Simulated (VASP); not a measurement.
# CsB2 (P4/mmm) in VASP: relaxation of cell and atoms with PBE

Aim: the relaxation of cell and atoms of CsB2 with PBE.

Program: VASP 6.6.1. These are calculated values, not measurements. Logs are shortened: lines on timing, memory, paths and dates and some standing lists are left out, and cuts for length are marked.

## (1) The cell of the first run

The structure is tetragonal, space group P4/mmm (No. 123). The conventional cell has a = 4.459 Å, b = 4.459 Å, c = 13.378 Å, α = 90.00°, β = 90.00°, γ = 90.00°. Within 5.1 Å of Cs (site symmetry 4mm) lie 9 B at 3.86 to 4.46 Å and 5 Cs at 4.46 Å. B (site symmetry 4/mmm) has 8 Cs at 3.86 Å and 6 B at 4.46 Å within 5.1 Å. B (site symmetry 4mm) has 4 Cs at 3.86 Å and 10 B at 3.86 to 4.46 Å within 5.1 Å. B (site symmetry 4/mmm) has 12 B at 3.86 to 4.46 Å and 2 Cs at 4.46 Å within 5.1 Å.

## (2) Relaxation of cell and atoms, PBE

The input, INCAR:

```
PREC     = Accurate       # precision mode
ENCUT    = 600            # plane-wave cutoff, eV
EDIFF    = 1E-7           # SCF threshold, eV
ISMEAR   = 0              # smearing method
SIGMA    = 0.1            # smearing width, eV
LREAL    = False          # projectors in reciprocal space
LASPH    = True           # aspherical terms in the spheres
NELM     = 100            # most SCF steps
ALGO     = Normal         # electronic algorithm
ISIF     = 3              # what is computed and relaxed
LWAVE    = False          # write WAVECAR
LCHARG   = False          # write CHGCAR
GGA      = PE             # functional
IBRION   = 2              # ionic algorithm
NSW      = 100            # ionic steps
EDIFFG   = -0.01          # ionic threshold
```

The input, KPOINTS:

```
Automatic mesh
0
Gamma
  8 8 4
```

The input, POSCAR:

```
CsB2
1.0
    4.4591920900      0.0000000000      0.0000000000
    0.0000000000      4.4591920900      0.0000000000
    0.0000000000      0.0000000000     13.3775762600
Cs B
2 4
Direct
    0.0000000000      0.0000000000      0.1666666700
    0.0000000000      0.0000000000      0.8333333300
    0.5000000000      0.5000000000      0.0000000000
    0.5000000000      0.5000000000      0.6666666700
    0.0000000000      0.0000000000      0.5000000000
    0.5000000000      0.5000000000      0.3333333300
```

Potentials or basis: VASP PAW PBE potentials, release 64 (Cs_sv, B).

Command:

```bash
> cat potpaw_PBE.64/Cs_sv/POTCAR potpaw_PBE.64/B/POTCAR > POTCAR
> mpirun -np 1 vasp_std > vasp.out
```

OUTCAR:

```text
PREC = Accurate
   ENCUT = 600
   EDIFF = 1E-7
   ISMEAR = 0
   LREAL = False
   LASPH = True
   NELM = 100
   ISIF = 3
   GGA = PE
   IBRION = 2
   NSW = 100
   EDIFFG = -0.01

 ion  position               nearest neighbor table
   1  0.000  0.000  0.167-
   2  0.000  0.000  0.833-
   3  0.500  0.500  0.000-
   4  0.500  0.500  0.667-
   5  0.000  0.000  0.500-
   6  0.500  0.500  0.333-

  LATTYP: Found a simple tetragonal cell.
 ALAT       =     4.4591920900
 C/A-ratio  =     2.9999999978

  Lattice vectors:

 A1 = (   4.4591920900,   0.0000000000,   0.0000000000)
 A2 = (   0.0000000000,   4.4591920900,   0.0000000000)
 A3 = (   0.0000000000,   0.0000000000,  13.3775762600)

Analysis of symmetry for initial positions (statically):
=====================================================================
 Subroutine PRICEL returns:
 Original cell was already a primitive cell.

 Routine SETGRP: Setting up the symmetry group for a
 simple tetragonal supercell.

 Subroutine GETGRP returns: Found 16 space group operations
 (whereof 16 operations were pure point group operations)
 out of a pool of 16 trial point group operations.

The static configuration has the point symmetry D_4h.

Analysis of symmetry for dynamics (positions and initial velocities):
=====================================================================
 Subroutine PRICEL returns:
 Original cell was already a primitive cell.

 Routine SETGRP: Setting up the symmetry group for a
 simple tetragonal supercell.

 Subroutine GETGRP returns: Found 16 space group operations
 (whereof 16 operations were pure point group operations)
 out of a pool of 16 trial point group operations.

The dynamic configuration has the point symmetry D_4h.

 Subroutine INISYM returns: Found 16 space group operations
 (whereof 16 operations are pure point group operations),
 and found     1 'primitive' translations

----------------------------------------------------------------------------------------

                                     Primitive cell

  volume of cell :     266.0050

  direct lattice vectors                    reciprocal lattice vectors
     4.459192090  0.000000000  0.000000000     0.224255870  0.000000000  0.000000000
     0.000000000  4.459192090  0.000000000     0.000000000  0.224255870  0.000000000
     0.000000000  0.000000000 13.377576260     0.000000000  0.000000000  0.074751957

[... 84 lines left out ...]
   ICHARG =      2    charge: 1-file 2-atom 10-const
   ISPIN  =      1    spin polarized calculation?
   LNONCOLLINEAR =      F non collinear calculations
   LSORBIT =      F    spin-orbit coupling
   LASPH  =      T    aspherical Exc in radial PAW
   ENCUT  =  600.0 eV  44.10 Ry    6.64 a.u.   8.91  8.91 26.72*2*pi/ulx,y,z
   NELM   =    100;   NELMIN=  2; NELMDL= -5     # of ELM steps
   EDIFF  = 0.1E-06   stopping-criterion for ELM
   LREAL  =      F    real-space projection
   EDIFFG = -.1E-01   stopping-criterion for IOM
   NSW    =    100    number of steps for IOM
   IBRION =      2    ionic relax: 0-MD 1-quasi-New 2-CG
   NFREE  =      1    steps in history (QN), initial steepest desc. (CG)
   ISIF   =      3    stress and relaxation
   ISYM   =      2    0-nonsym 1-usesym 2-fastsym
   POTIM  = 0.5000    time-step for ionic-motion
   TEBEG  =    0.0;   TEEND  =   0.0 temperature during run
   PSTRESS=    0.0 pullay stress
   NELECT =      30.0000    total number of electrons
   NUPDOWN=      -1.0000    fix difference up-down
   EMIN   =  10.00;   EMAX   =-10.00  energy-range for DOS
   EFERMI =   0.00;   METHOD = LEGACY
   ISMEAR =     0;   SIGMA  =   0.10  broadening in eV -4-tet -1-fermi 0-gaus
   EFERMI_NEDOS =   21; number of points for ismear=-14 and -15
   IALGO  =     38    algorithm
   IMIX   =      4    mixing-type and parameters
     AMIX     =   0.40;   BMIX     =  1.00
     AMIX_MAG =   1.60;   BMIX_MAG =  1.00
  volume/ion in A,a.u.               =      44.33       299.18
  Fermi-wavevector in a.u.,A,eV,Ry     =   0.790955  1.494689  8.511946  0.625610
  Thomas-Fermi vector in A             =   1.896400
   LORBIT       =      0    0 simple, 1 ext, 2 COOP (PROOUT), +10 PAW based schemes
   GGA     = PE    functional components
   LHFCALC =     F    Hartree Fock is set to
   AEXX    =    0.0000 exact exchange contribution
   IVDW    =     0    specifies the selected vdW correction
   LEPSILON=     F    determine dielectric tensor
   LRPA    =     F    only Hartree local field effects (RPA)
 conjugate gradient relaxation of ions
 non-spin polarized calculation
 Gauss-broadening in eV      SIGMA  =   0.10
  energy-cutoff  :      600.00
  volume of cell :      266.00
 maximum number of plane-waves:      8976
 NGX is ok and might be reduce to    36

--------------------------------------- Ionic step        1  -------------------------------------------

 number of electron      29.9999996 magnetization

 Free energy of the ion-electron system (eV)
  ---------------------------------------------------
  ext. energy  EPLUGINS =         0.00000000
  ---------------------------------------------------
  free energy    TOTEN  =        -9.12568436 eV

  energy without entropy =       -9.07686952  energy(sigma->0) =       -9.10127694

------------------------ aborting loop because EDIFF is reached ----------------------------------------

  FORCE on cell =-STRESS in cart. coord.  units (eV):
  Direction    XX          YY          ZZ          XY          YZ          ZX
  --------------------------------------------------------------------------------------
  -------------------------------------------------------------------------------------
  Total       -4.7555797     -4.7555797     -6.1940472      0.0000000      0.0000000     -0.0000000
  in kB      -28.6433788    -28.6433788    -37.3074266      0.0000000      0.0000000     -0.0000000
  external PRESSURE =     -31.5313947 kB  Pullay stress =       0.0000000 kB
[... 2250 lines left out ...]
     18       5.5429      0.00000
     19       6.5279      0.00000

 [... further k-points ...]

[... ionic steps 4 to 42 ...]

--------------------------------------- Ionic step       43  -------------------------------------------

 number of electron      30.0000000 magnetization

------------------------ aborting loop because EDIFF is reached ----------------------------------------
[... 75 lines left out ...]
--------------------------------------- Ionic step       45  -------------------------------------------

 number of electron      30.0000000 magnetization

 Free energy of the ion-electron system (eV)
  ---------------------------------------------------
  ext. energy  EPLUGINS =         0.00000000
  ---------------------------------------------------
  free energy    TOTEN  =       -16.66248669 eV

  energy without entropy =      -16.64574601  energy(sigma->0) =      -16.65411635

 E-fermi :   3.1821     XC(G=0):  -9.7905

 val. band max:        3.1491002096   @ k =   0.5000   0.2500   0.2500
 cond. band min:       3.1822245550   @ k =   0.3750   0.2500   0.0000
 fundamental gap:      0.0331243455
 Fermi energy:         3.1820760918
[... 561 lines left out ...]
  FREE ENERGIE OF THE ION-ELECTRON SYSTEM (eV)
  ---------------------------------------------------
  free  energy   TOTEN  =       -16.6624866862 eV

  energy  without entropy=      -16.6457460079  energy(sigma->0) =      -16.65411635

 reached required accuracy - stopping structural energy minimisation
```

OSZICAR:

```text
N       E                     dE             d eps       ncg     rms          rms(c)
DAV:   1     0.179139667966E+03    0.17914E+03   -0.11558E+04  1710   0.135E+03
DAV:   2     0.115433038698E+02   -0.16760E+03   -0.16506E+03  2290   0.195E+02
DAV:   3    -0.903379151660E+01   -0.20577E+02   -0.20210E+02  2032   0.736E+01
[... 602 lines left out ...]
DAV:   1    -0.166625125299E+02   -0.45935E-04   -0.13431E-03  1767   0.229E-01    0.204E-02
DAV:   2    -0.166624943316E+02    0.18198E-04   -0.40714E-05  1790   0.392E-02    0.116E-02
DAV:   3    -0.166624864865E+02    0.78451E-05   -0.40757E-05  2228   0.308E-02    0.332E-03
DAV:   4    -0.166624866148E+02   -0.12829E-06   -0.27605E-06  1878   0.843E-03    0.238E-03
DAV:   5    -0.166624866862E+02   -0.71432E-07   -0.54033E-07  1444   0.227E-03
  45 F= -.16662487E+02 E0= -.16654116E+02  d E =-.200240E-04
```

Run time: 73 min. Hardware: 1 thread of Intel Xeon 6975P-C (Granite Rapids), shared host; peak memory 0.61 GiB.

What came out:

```yaml
Free_energy: -16.6625 eV
Relaxed_volume: 19.41 Å³/atom
Relaxed_cell: a = 3.162 Å, b = 3.162 Å, c = 11.650 Å, α = 90.00°, β = 90.00°, γ = 90.00°
Space_group_after_relaxing_to_0.1_Å: P4/mmm (No. 123)
Pressure_after_relaxing: 0.0 GPa
Largest_force_after_relaxing: 0.005 eV/Å
Band_gap_on_the_k_mesh: zero (bands 15 and 16 overlap by 1.18 eV)
```

Forces on the atoms (eV/Å):
```
Cs   0.000  0.000 -0.004
Cs   0.000  0.000  0.004
B    0.000  0.000  0.000
B    0.000  0.000  0.005
B    0.000  0.000  0.000
B    0.000  0.000 -0.005
```

Final structure:
```
CELL_PARAMETERS angstrom
3.16202 0.00000 0.00000
0.00000 3.16202 0.00000
0.00000 0.00000 11.65021
ATOMIC_POSITIONS crystal
Cs 0.00000 0.00000 0.20813
Cs 0.00000 0.00000 0.79187
B 0.50000 0.50000 0.00000
B 0.50000 0.50000 0.56831
B 0.00000 0.00000 0.50000
B 0.50000 0.50000 0.43169
```

Levels at points of the mesh, in eV from the Fermi level:
```tsv
k point	band 12	band 13	band 14	band 15	band 16	band 17	band 18	band 19
(0.00, 0.00, 0.00)	-0.78	-0.59	-0.59	0.17	0.85	2.53	2.61	2.90
(0.50, 0.00, 0.00)	-2.69	-1.09	-0.93	-0.37	0.17	1.96	3.25	3.78
(0.50, 0.50, 0.00)	-3.82	-3.60	-1.79	-0.54	-0.54	-0.33	-0.13	1.61
(0.00, 0.00, 0.50)	-1.27	-0.59	-0.59	0.30	1.20	2.23	3.22	3.22
(0.50, 0.00, 0.50)	-2.43	-1.56	-1.07	-0.39	0.75	1.96	3.25	3.77
(0.50, 0.50, 0.50)	-3.83	-3.60	-1.36	-1.34	-0.61	-0.61	0.92	1.56
```

Caveat: the volume moved by over 15 % at a fixed basis, so the end points are rough; spin-orbit coupling is left out, which moves the levels of the heavy elements.

The gap in the log of VASP goes by the Fermi energy; the results here count the filled bands.